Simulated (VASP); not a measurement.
# Zr in VASP: single point with PBEsol+D4

Aim: the single point of Zr with PBEsol+D4.

Program: VASP 6.6.1. These are calculated values, not measurements. Logs are shortened: lines on timing, memory, paths and dates and some standing lists are left out, and cuts for length are marked.

**1. The cell of the first run**

The cell holds a slab with vacuum, 3 atoms: a = 3.125 Å, b = 3.125 Å, c = 25.111 Å, α = 90.00°, β = 90.00°, γ = 120.00°.

**2. Single point, PBEsol+D4**

File INCAR:

```
SYSTEM = Zr
PREC = Accurate
ENCUT = 400
EDIFF = 1E-6
ISMEAR = 1
SIGMA = 0.1
LREAL = .FALSE.
LASPH = .TRUE.
NELM = 120
ALGO = Normal
ISIF = 2
LWAVE = .FALSE.
LCHARG = .TRUE.
LDIPOL = .TRUE.
IDIPOL = 3
DIPOL = 0.5 0.5 0.380
GGA = PS
IVDW = 13
LELF = .TRUE.
LVHAR = .TRUE.
LVACPOTAV = .TRUE.
NBANDS = 25
GGA_COMPAT = .FALSE.
NELMDL = -8
```

File KPOINTS:

```
Automatic mesh
0
G
  12 12 1
  0 0 0
```

File POSCAR:

```
Zr
1.0
    3.1250602447      0.0000000000      0.0000000000
   -1.5625301224      2.7063815603      0.0000000000
    0.0000000000      0.0000000000     25.1105868190
Zr
3
Direct
    0.3333333333      0.6666666667      0.2787668823
    0.6666666667      0.3333333333      0.3776083878
    0.3333333333      0.6666666667      0.4825887429
```

Potentials or basis: VASP PAW PBE potentials, release 64 (Zr_sv).

Started as:

```console
$ cat potpaw_PBE.64/Zr_sv/POTCAR > POTCAR
$ mpirun -np 1 vasp_std > vasp.out
```

OUTCAR:

```text
SYSTEM = Zr
   PREC = Accurate
   ENCUT = 400
   EDIFF = 1E-6
   ISMEAR = 1
   LREAL = .FALSE.
   LASPH = .TRUE.
   NELM = 120
   ISIF = 2
   GGA = PS
   IVDW = 13
   NELMDL = -8

 ion  position               nearest neighbor table
   1  0.333  0.667  0.279-   2 3.07   2 3.07   2 3.07
   2  0.667  0.333  0.378-   1 3.07   1 3.07   1 3.07   3 3.19   3 3.19   3 3.19
   3  0.333  0.667  0.483-   2 3.19   2 3.19   2 3.19

  LATTYP: Found a hexagonal cell.
 ALAT       =     3.1250602447
 C/A-ratio  =     8.0352328764

  Lattice vectors:

 A1 = (   3.1250602447,   0.0000000000,   0.0000000000)
 A2 = (  -1.5625301224,   2.7063815603,   0.0000000000)
 A3 = (   0.0000000000,   0.0000000000,  25.1105868190)

Analysis of symmetry for initial positions (statically):
=====================================================================
 Subroutine PRICEL returns:
 Original cell was already a primitive cell.

 Routine SETGRP: Setting up the symmetry group for a
 hexagonal supercell.

 Subroutine GETGRP returns: Found  6 space group operations
 (whereof  6 operations were pure point group operations)
 out of a pool of 24 trial point group operations.

The static configuration has the point symmetry C_3v.

Analysis of symmetry for dynamics (positions and initial velocities):
=====================================================================
 Subroutine PRICEL returns:
 Original cell was already a primitive cell.

 Routine SETGRP: Setting up the symmetry group for a
 hexagonal supercell.

 Subroutine GETGRP returns: Found  6 space group operations
 (whereof  6 operations were pure point group operations)
 out of a pool of 24 trial point group operations.

The dynamic configuration has the point symmetry C_3v.

 Subroutine INISYM returns: Found  6 space group operations
 (whereof  6 operations are pure point group operations),
 and found     1 'primitive' translations

----------------------------------------------------------------------------------------

                                     Primitive cell

  volume of cell :     212.3754

  direct lattice vectors                    reciprocal lattice vectors
     3.125060245  0.000000000  0.000000000     0.319993831  0.184748525  0.000000000
    -1.562530122  2.706381560  0.000000000     0.000000000  0.369497049  0.000000000
     0.000000000  0.000000000 25.110586819     0.000000000  0.000000000  0.039823840

  length of vectors
     3.125060245  3.125060245 25.110586819     0.369497049  0.369497049  0.039823840

  position of ions in fractional coordinates (direct lattice)
     0.333333333  0.666666667  0.278766882
     0.666666667  0.333333333  0.377608388
     0.333333333  0.666666667  0.482588743

  ion indices of the primitive-cell ions
   primitive index   ion index
                 1           1
                 2           2
                 3           3

----------------------------------------------------------------------------------------

 KPOINTS: Automatic mesh

Automatic generation of k-mesh.
 Grid dimensions read from file:
 generate k-points for:   12   12    1

 Generating k-lattice:

  Cartesian coordinates                     Fractional coordinates (reciprocal lattice)
     0.026666153  0.015395710  0.000000000     0.083333333  0.000000000  0.000000000
     0.000000000  0.030791421  0.000000000     0.000000000  0.083333333  0.000000000
     0.000000000  0.000000000  0.039823840     0.000000000  0.000000000  1.000000000

  Length of vectors
     0.030791421  0.030791421  0.039823840

  Shift w.r.t. Gamma in fractional coordinates (k-lattice)
     0.000000000  0.000000000  0.000000000

 Subroutine IBZKPT returns following result:
 ===========================================

 Found     19 irreducible k-points:

 Following reciprocal coordinates:
            Coordinates               Weight
  0.000000  0.000000  0.000000      1.000000
  0.083333 -0.000000  0.000000      6.000000
  0.166667 -0.000000  0.000000      6.000000
  0.250000 -0.000000  0.000000      6.000000
  0.333333 -0.000000  0.000000      6.000000
  0.416667 -0.000000  0.000000      6.000000
[... 11 lines left out ...]
  0.333333  0.250000  0.000000     12.000000
  0.333333  0.333333  0.000000      2.000000
   k-points           NKPTS =     19   k-points in BZ     NKDIM =     19   number of bands    NBANDS=     25
   number of dos      NEDOS =    301   number of ions     NIONS =      3
   total plane-waves  NPLWV =  67200
   dimension x,y,z NGX =    20 NGY =   20 NGZ =  168
   dimension x,y,z NGXF=    40 NGYF=   40 NGZF=  336
   ions per type =               3
   NGX,Y,Z   is equivalent  to a cutoff of  10.64, 10.64, 11.12 a.u.
   NGXF,Y,Z  is equivalent  to a cutoff of  21.28, 21.28, 22.25 a.u.
 SYSTEM =  Zr
   PREC   = accura    normal or accurate (medium, high low for compatibility)
   ISTART =      0    job   : 0-new  1-cont  2-samecut
   ICHARG =      2    charge: 1-file 2-atom 10-const
   ISPIN  =      1    spin polarized calculation?
   LNONCOLLINEAR =      F non collinear calculations
   LSORBIT =      F    spin-orbit coupling
   LASPH  =      T    aspherical Exc in radial PAW
   ENCUT  =  400.0 eV  29.40 Ry    5.42 a.u.   5.10  5.10 40.95*2*pi/ulx,y,z
   NELM   =    120;   NELMIN=  2; NELMDL= -8     # of ELM steps
   EDIFF  = 0.1E-05   stopping-criterion for ELM
   LREAL  =      F    real-space projection
   EDIFFG = 0.1E-04   stopping-criterion for IOM
   NSW    =      0    number of steps for IOM
   IBRION =     -1    ionic relax: 0-MD 1-quasi-New 2-CG
   NFREE  =      0    steps in history (QN), initial steepest desc. (CG)
   ISIF   =      2    stress and relaxation
   ISYM   =      2    0-nonsym 1-usesym 2-fastsym
   POTIM  = 0.5000    time-step for ionic-motion
   TEBEG  =    0.0;   TEEND  =   0.0 temperature during run
   PSTRESS=    0.0 pullay stress
   NELECT =      36.0000    total number of electrons
   NUPDOWN=      -1.0000    fix difference up-down
   EMIN   =  10.00;   EMAX   =-10.00  energy-range for DOS
   EFERMI =   0.00;   METHOD = LEGACY
   ISMEAR =     1;   SIGMA  =   0.10  broadening in eV -4-tet -1-fermi 0-gaus
   EFERMI_NEDOS =   21; number of points for ismear=-14 and -15
   IALGO  =     38    algorithm
   IMIX   =      4    mixing-type and parameters
     AMIX     =   0.40;   BMIX     =  1.00
     AMIX_MAG =   1.60;   BMIX_MAG =  1.00
  volume/ion in A,a.u.               =      70.79       477.73
  Fermi-wavevector in a.u.,A,eV,Ry     =   0.906027  1.712142 11.168805  0.820884
  Thomas-Fermi vector in A             =   2.029665
   LORBIT       =      0    0 simple, 1 ext, 2 COOP (PROOUT), +10 PAW based schemes
   GGA     = PS    functional components
   LHFCALC =     F    Hartree Fock is set to
   AEXX    =    0.0000 exact exchange contribution
   IVDW    =    13    specifies the selected vdW correction
   LEPSILON=     F    determine dielectric tensor
   LRPA    =     F    only Hartree local field effects (RPA)
 non-spin polarized calculation
 Methfessel and Paxton  Order N= 1 SIGMA  =   0.10
  energy-cutoff  :      400.00
  volume of cell :      212.38
 maximum number of plane-waves:      3883
   NGX = 11   NGY = 11   NGZ = 81

 dipolmoment           0.000000      0.000000      0.008053 electrons x Angstroem

 number of electron      36.0000000 magnetization

 dipolmoment           0.000000      0.000000     -0.007922 electrons x Angstroem

 Free energy of the ion-electron system (eV)
  ---------------------------------------------------
  ext. energy  EPLUGINS =         0.00000000
  ---------------------------------------------------
  free energy    TOTEN  =       -25.34661416 eV

  energy without entropy =      -25.34553135  energy(sigma->0) =      -25.34625322

 E-fermi :   0.0337     XC(G=0):  -4.3741

 val. band max:        0.0187075436   @ k =   0.2500   0.0833   0.0000
 cond. band min:       0.0360468063   @ k =   0.2500  -0.0000   0.0000
 fundamental gap:      0.0173392626
 Fermi energy:         0.0336558943

 k-point     1 :       0.0000    0.0000    0.0000
  band No.  band energies     occupation
      1     -48.5718      2.00000
      2     -48.5452      2.00000
      3     -48.1491      2.00000
      4     -26.9452      2.00000
      5     -26.6790      2.00000
      6     -26.1221      2.00000
[... 17 lines left out ...]
     24       1.5784     -0.00000
     25       1.5784     -0.00000

 k-point     2 :       0.0833   -0.0000    0.0000
  band No.  band energies     occupation
      1     -48.5632      2.00000
      2     -48.5364      2.00000
      3     -48.1413      2.00000
      4     -26.9263      2.00000
      5     -26.6738      2.00000
      6     -26.1921      2.00000
[... 17 lines left out ...]
     24       1.4864     -0.00000
     25       1.7564     -0.00000

 k-point     3 :       0.1667   -0.0000    0.0000
  band No.  band energies     occupation
      1     -48.5395      2.00000
      2     -48.5122      2.00000
      3     -48.1199      2.00000
      4     -26.8751      2.00000
      5     -26.6636      2.00000
      6     -26.3738      2.00000
[... 17 lines left out ...]
     24       1.8890     -0.00000
     25       2.2642      0.00000

 k-point     4 :       0.2500   -0.0000    0.0000
  band No.  band energies     occupation
      1     -48.5070      2.00000
      2     -48.4789      2.00000
      3     -48.0905      2.00000
      4     -26.8182      2.00000
      5     -26.6722      2.00000
      6     -26.5933      2.00000
[... 17 lines left out ...]
     24       2.5797      0.00000
     25       2.6927      0.00000

 k-point     5 :       0.3333   -0.0000    0.0000
  band No.  band energies     occupation
      1     -48.4744      2.00000
      2     -48.4451      2.00000
      3     -48.0609      2.00000
      4     -26.8909      2.00000
      5     -26.8305      2.00000
      6     -26.7242      2.00000
[... 17 lines left out ...]
     24       2.8708      0.00000
     25       3.0075      0.00000

 k-point     6 :       0.4167   -0.0000    0.0000
  band No.  band energies     occupation
      1     -48.4504      2.00000
      2     -48.4201      2.00000
      3     -48.0392      2.00000
      4     -27.0337      2.00000
      5     -26.9920      2.00000
      6     -26.8038      2.00000
[... 17 lines left out ...]
     24       3.4199      0.00000
     25       3.7798      0.00000
[... 253 lines left out ...]
 k-point    16 :       0.4167    0.1667    0.0000
  band No.  band energies     occupation
      1     -48.4340      2.00000
      2     -48.4030      2.00000
      3     -48.0243      2.00000
      4     -27.0109      2.00000
      5     -26.9754      2.00000
      6     -26.7854      2.00000
[... 17 lines left out ...]
     24       3.6763      0.00000
     25       3.9503      0.00000

 k-point    17 :       0.2500    0.2500    0.0000
  band No.  band energies     occupation
      1     -48.4417      2.00000
      2     -48.4111      2.00000
      3     -48.0312      2.00000
      4     -26.9202      2.00000
      5     -26.8732      2.00000
      6     -26.7455      2.00000
[... 17 lines left out ...]
     24       3.0285      0.00000
     25       3.3024      0.00000

 k-point    18 :       0.3333    0.2500    0.0000
  band No.  band energies     occupation
      1     -48.4297      2.00000
      2     -48.3985      2.00000
      3     -48.0203      2.00000
      4     -26.9237      2.00000
      5     -26.8882      2.00000
      6     -26.7414      2.00000
[... 17 lines left out ...]
     24       3.5287      0.00000
     25       3.6256      0.00000

 k-point    19 :       0.3333    0.3333    0.0000
  band No.  band energies     occupation
      1     -48.4253      2.00000
      2     -48.3939      2.00000
      3     -48.0162      2.00000
      4     -26.8407      2.00000
      5     -26.7990      2.00000
      6     -26.7614      2.00000
[... 17 lines left out ...]
     24       3.6183      0.00000
     25       3.6316      0.00000

------------------------ aborting loop because EDIFF is reached ----------------------------------------

  DFT-D4 for vdW energy calculation

  Edisp (eV):   -0.24223

  FORCE on cell =-STRESS in cart. coord.  units (eV):
  Direction    XX          YY          ZZ          XY          YZ          ZX
  --------------------------------------------------------------------------------------
  -------------------------------------------------------------------------------------
  Total      -1.50758    -1.50758    -0.91573     0.00000     0.00000     0.00000
  in kB     -11.37333   -11.37333    -6.90835     0.00000     0.00000     0.00000
  external pressure =       -9.89 kB  Pullay stress =        0.00 kB

 VOLUME and BASIS-vectors are now :
 -----------------------------------------------------------------------------
  energy-cutoff  :      400.00
  volume of cell :      212.38
      direct lattice vectors                 reciprocal lattice vectors
     3.125060245  0.000000000  0.000000000     0.319993831  0.184748525  0.000000000
    -1.562530122  2.706381560  0.000000000     0.000000000  0.369497049  0.000000000
     0.000000000  0.000000000 25.110586819     0.000000000  0.000000000  0.039823840

 POSITION                                       TOTAL-FORCE (eV/Angst)
 -----------------------------------------------------------------------------------
     -0.00000      1.80425      7.00000        -0.000000     -0.000000     -0.038499
      1.56253      0.90213      9.48197         0.000000      0.000000      0.375134
     -0.00000      1.80425     12.11809        -0.000000     -0.000000     -0.336635
 -----------------------------------------------------------------------------------
    total drift:                                0.000000     -0.000000      0.000101

  FREE ENERGIE OF THE ION-ELECTRON SYSTEM (eV)
  ---------------------------------------------------
  free  energy   TOTEN  =       -25.5888438586 eV

  energy  without entropy=      -25.5877610547  energy(sigma->0) =      -25.58848292

 vacuum level on the upper side and lower side of the slab         4.262         4.432
```

It took 3.9 min on 1 thread of Intel Xeon 8481C, shared host; peak memory 0.26 GiB.

What came out:

```
Free energy                : -25.5888 eV
Largest force              : 0.375 eV/Å
Band gap on the k mesh     : zero (bands 18 and 19 overlap by 0.83 eV)
Dispersion energy per atom : -0.081 eV
```

Forces on the atoms (eV/Å):
```
Zr   0.000  0.000 -0.038
Zr   0.000  0.000  0.375
Zr   0.000  0.000 -0.337
```

Levels at points of the mesh, in eV from the Fermi level:
| k point | band 15 | band 16 | band 17 | band 18 | band 19 | band 20 | band 21 | band 22 |
| --- | --- | --- | --- | --- | --- | --- | --- | --- |
| (0.00, 0.00, 0.00) | -3.09 | -0.10 | 0.09 | 0.64 | 1.07 | 1.07 | 1.15 | 1.16 |
| (0.50, 0.00, 0.00) | -2.37 | -1.54 | -0.97 | -0.06 | 1.32 | 1.44 | 1.63 | 2.24 |

Caveat: the PAW data sets were made with another functional, which shifts forces and pressure a little.
